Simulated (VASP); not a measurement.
# InP (F-43m) in VASP: single point with PBE

Aim: the single point of InP with PBE.

Everything below comes from runs of VASP 6.6.1. Logs are shortened: lines on timing, memory, paths and dates and some standing lists are left out, and cuts for length are marked.

## 1. The cell of the first run

Symmetry: F-43m, No. 216, cubic system. Conventional cell: a = 5.960 Å, b = 5.960 Å, c = 5.960 Å, α = 90.00°, β = 90.00°, γ = 90.00°. Within 3.4 Å of In (site symmetry -43m) lie 4 P at 2.58 Å. Within 3.4 Å of P (site symmetry -43m) lie 4 In at 2.58 Å.

## 2. Single point, PBE

Input file INCAR:

```
PREC = Accurate
ENCUT = 500
EDIFF = 1E-6
ISMEAR = 0
SIGMA = 0.02
LREAL = F
LASPH = T
NELM = 120
ALGO = Normal
ISIF = 2
LWAVE = F
LCHARG = F
GGA = PE
NBANDS = 16
GGA_COMPAT = F
```

Input file KPOINTS:

```
Automatic mesh
0
Gamma
  10 10 10
```

Input file POSCAR:

```
InP
1.0
    0.0000000000      2.9798370772      2.9798370772
    2.9798370772      0.0000000000      2.9798370772
    2.9798370772      2.9798370772      0.0000000000
In P
1 1
Direct
    0.0000000000      0.0000000000      0.0000000000
    0.2500000000      0.2500000000      0.2500000000
```

Potentials or basis: VASP PAW PBE potentials, release 64 (In_d, P).

The run is started by

```console
cat potpaw_PBE.64/In_d/POTCAR potpaw_PBE.64/P/POTCAR > POTCAR
mpirun -np 1 vasp_std > vasp.out
```

OUTCAR:

```text
PREC = Accurate
   ENCUT = 500
   EDIFF = 1E-6
   ISMEAR = 0
   LREAL = F
   LASPH = T
   NELM = 120
   ISIF = 2
   GGA = PE

 ion  position               nearest neighbor table
   1  0.000  0.000  0.000-   2 2.58   2 2.58   2 2.58   2 2.58
   2  0.250  0.250  0.250-   1 2.58   1 2.58   1 2.58   1 2.58

  LATTYP: Found a face centered cubic cell.
 ALAT       =     5.9596741544

  Lattice vectors:

 A1 = (   0.0000000000,   2.9798370772,   2.9798370772)
 A2 = (   2.9798370772,   0.0000000000,   2.9798370772)
 A3 = (   2.9798370772,   2.9798370772,   0.0000000000)

Analysis of symmetry for initial positions (statically):
=====================================================================
 Subroutine PRICEL returns:
 Original cell was already a primitive cell.

 Routine SETGRP: Setting up the symmetry group for a
 face centered cubic supercell.

 Subroutine GETGRP returns: Found 24 space group operations
 (whereof 24 operations were pure point group operations)
 out of a pool of 48 trial point group operations.

The static configuration has the point symmetry T_d .

Analysis of symmetry for dynamics (positions and initial velocities):
=====================================================================
 Subroutine PRICEL returns:
 Original cell was already a primitive cell.

 Routine SETGRP: Setting up the symmetry group for a
 face centered cubic supercell.

 Subroutine GETGRP returns: Found 24 space group operations
 (whereof 24 operations were pure point group operations)
 out of a pool of 48 trial point group operations.

The dynamic configuration has the point symmetry T_d .

 Subroutine INISYM returns: Found 24 space group operations
 (whereof 24 operations are pure point group operations),
 and found     1 'primitive' translations

----------------------------------------------------------------------------------------

                                     Primitive cell

  volume of cell :      52.9185

  direct lattice vectors                    reciprocal lattice vectors
     0.000000000  2.979837077  2.979837077    -0.167794409  0.167794409  0.167794409
     2.979837077  0.000000000  2.979837077     0.167794409 -0.167794409  0.167794409
     2.979837077  2.979837077  0.000000000     0.167794409  0.167794409 -0.167794409

  length of vectors
[... 74 lines left out ...]
   ISTART =      0    job   : 0-new  1-cont  2-samecut
   ICHARG =      2    charge: 1-file 2-atom 10-const
   ISPIN  =      1    spin polarized calculation?
   LNONCOLLINEAR =      F non collinear calculations
   LSORBIT =      F    spin-orbit coupling
   LASPH  =      T    aspherical Exc in radial PAW
   ENCUT  =  500.0 eV  36.75 Ry    6.06 a.u.   7.68  7.68  7.68*2*pi/ulx,y,z
   NELM   =    120;   NELMIN=  2; NELMDL= -5     # of ELM steps
   EDIFF  = 0.1E-05   stopping-criterion for ELM
   LREAL  =      F    real-space projection
   EDIFFG = 0.1E-04   stopping-criterion for IOM
   NSW    =      0    number of steps for IOM
   IBRION =     -1    ionic relax: 0-MD 1-quasi-New 2-CG
   NFREE  =      0    steps in history (QN), initial steepest desc. (CG)
   ISIF   =      2    stress and relaxation
   ISYM   =      2    0-nonsym 1-usesym 2-fastsym
   POTIM  = 0.5000    time-step for ionic-motion
   TEBEG  =    0.0;   TEEND  =   0.0 temperature during run
   PSTRESS=    0.0 pullay stress
   NELECT =      18.0000    total number of electrons
   NUPDOWN=      -1.0000    fix difference up-down
   EMIN   =  10.00;   EMAX   =-10.00  energy-range for DOS
   EFERMI =   0.00;   METHOD = LEGACY
   ISMEAR =     0;   SIGMA  =   0.02  broadening in eV -4-tet -1-fermi 0-gaus
   EFERMI_NEDOS =   21; number of points for ismear=-14 and -15
   IALGO  =     38    algorithm
   IMIX   =      4    mixing-type and parameters
     AMIX     =   0.40;   BMIX     =  1.00
     AMIX_MAG =   1.60;   BMIX_MAG =  1.00
  volume/ion in A,a.u.               =      26.46       178.56
  Fermi-wavevector in a.u.,A,eV,Ry     =   1.142781  2.159544 17.768518  1.305949
  Thomas-Fermi vector in A             =   2.279478
   LORBIT       =      0    0 simple, 1 ext, 2 COOP (PROOUT), +10 PAW based schemes
   GGA     = PE    functional components
   LHFCALC =     F    Hartree Fock is set to
   AEXX    =    0.0000 exact exchange contribution
   IVDW    =     0    specifies the selected vdW correction
   LEPSILON=     F    determine dielectric tensor
   LRPA    =     F    only Hartree local field effects (RPA)
 non-spin polarized calculation
 Gauss-broadening in eV      SIGMA  =   0.02
  energy-cutoff  :      500.00
  volume of cell :       52.92
 maximum number of plane-waves:      1363
   NGX = 15   NGY = 15   NGZ = 15

 number of electron      18.0000005 magnetization

 Free energy of the ion-electron system (eV)
  ---------------------------------------------------
  ext. energy  EPLUGINS =         0.00000000
  ---------------------------------------------------
  free energy    TOTEN  =        -8.40804730 eV

  energy without entropy =       -8.40804730  energy(sigma->0) =       -8.40804730

 E-fermi :   4.8036     XC(G=0):  -9.0632

 val. band max:        4.6550019126   @ k =   0.0000   0.0000   0.0000
 cond. band min:       5.0938281994   @ k =   0.0000   0.0000   0.0000
 fundamental gap:      0.4388262869
 Fermi energy:         4.8036016897

 k-point     1 :       0.0000    0.0000    0.0000
  band No.  band energies     occupation
      1      -9.4392      2.00000
      2      -9.4392      2.00000
      3      -9.4392      2.00000
      4      -9.3107      2.00000
      5      -9.3107      2.00000
      6      -6.5310      2.00000
[... 433 lines left out ...]
      3      -9.3722      2.00000
      4      -9.3390      2.00000
      5      -9.2883      2.00000
      6      -4.9979      2.00000
[... 8 lines left out ...]
     15      15.1849      0.00000
     16      17.0910      0.00000

 [... further k-points ...]
[... 5 lines left out ...]
  --------------------------------------------------------------------------------------
  -------------------------------------------------------------------------------------
  Total       -0.0178332     -0.0178332     -0.0178332      0.0000000     -0.0000000      0.0000000
  in kB       -0.5399228     -0.5399228     -0.5399228      0.0000000     -0.0000000      0.0000000
  external PRESSURE =      -0.5399228 kB  Pullay stress =       0.0000000 kB

 VOLUME and BASIS-vectors are now :
 -----------------------------------------------------------------------------
  energy-cutoff  :      500.00
  volume of cell :       52.92
      direct lattice vectors                 reciprocal lattice vectors
     0.000000000  2.979837077  2.979837077    -0.167794409  0.167794409  0.167794409
     2.979837077  0.000000000  2.979837077     0.167794409 -0.167794409  0.167794409
     2.979837077  2.979837077  0.000000000     0.167794409  0.167794409 -0.167794409

 POSITION                                       TOTAL-FORCE (eV/Angst)
 -----------------------------------------------------------------------------------
      0.00000      0.00000      0.00000         0.000000      0.000000      0.000000
      1.48992      1.48992      1.48992        -0.000000     -0.000000     -0.000000
 -----------------------------------------------------------------------------------
    total drift:                               -0.000000     -0.000000     -0.000000

  FREE ENERGIE OF THE ION-ELECTRON SYSTEM (eV)
  ---------------------------------------------------
  free  energy   TOTEN  =        -8.4080473046 eV

  energy  without entropy=       -8.4080473046  energy(sigma->0) =       -8.40804730
```

OSZICAR:

```text
N       E                     dE             d eps       ncg     rms          rms(c)
DAV:   1     0.111698894175E+03    0.11170E+03   -0.81002E+03  1512   0.119E+03
DAV:   2    -0.915697901176E+00   -0.11261E+03   -0.10808E+03  1680   0.300E+02
DAV:   3    -0.859253251925E+01   -0.76768E+01   -0.76401E+01  1904   0.753E+01
DAV:   4    -0.879948491010E+01   -0.20695E+00   -0.20688E+00  1960   0.135E+01
DAV:   5    -0.880866434005E+01   -0.91794E-02   -0.91792E-02  2200   0.245E+00    0.526E+00
DAV:   6    -0.843053623987E+01    0.37813E+00   -0.61773E-01  2400   0.122E+01    0.316E+00
DAV:   7    -0.840655599178E+01    0.23980E-01   -0.14718E-01  2160   0.288E+00    0.121E+00
DAV:   8    -0.840717675920E+01   -0.62077E-03   -0.13831E-02  1856   0.136E+00    0.272E-01
DAV:   9    -0.840782380407E+01   -0.64704E-03   -0.12942E-03  1920   0.397E-01    0.144E-01
DAV:  10    -0.840796920151E+01   -0.14540E-03   -0.21686E-04  2272   0.167E-01    0.938E-02
DAV:  11    -0.840804767496E+01   -0.78473E-04   -0.11378E-04  1784   0.859E-02    0.388E-02
DAV:  12    -0.840804730464E+01    0.37033E-06   -0.71904E-06  1864   0.279E-02
   1 F= -.84080473E+01 E0= -.84080473E+01  d E =-.358434E-28
```

It took 13 s on 1 thread of Intel Xeon 8481C, shared host; peak memory 0.19 GiB.

What came out:

```
Free energy            : -8.4080 eV
Pressure               : -0.1 GPa
Band gap on the k mesh : 0.44 eV
```

Levels at points of the mesh, in eV from the valence-band top:
| k point | band 5 | band 6 | band 7 | band 8 | band 9 | band 10 | band 11 | band 12 | band 13 | band 14 |
| --- | --- | --- | --- | --- | --- | --- | --- | --- | --- | --- |
| (0.00, 0.00, 0.00) | -13.97 | -11.19 | 0.00 | 0.00 | 0.00 | 0.44 | 4.09 | 4.09 | 4.09 | 8.35 |
| (0.50, 0.00, 0.00) | -13.95 | -9.62 | -5.47 | -0.90 | -0.90 | 1.38 | 4.80 | 4.80 | 6.99 | 9.26 |
| (0.50, 0.50, 0.00) | -13.94 | -9.02 | -5.54 | -2.16 | -2.16 | 1.85 | 2.26 | 8.91 | 9.26 | 9.26 |

Caveat: semilocal functionals underestimate gaps, and a narrow one can read as zero; spin-orbit coupling is left out, which moves the levels of the heavy elements.
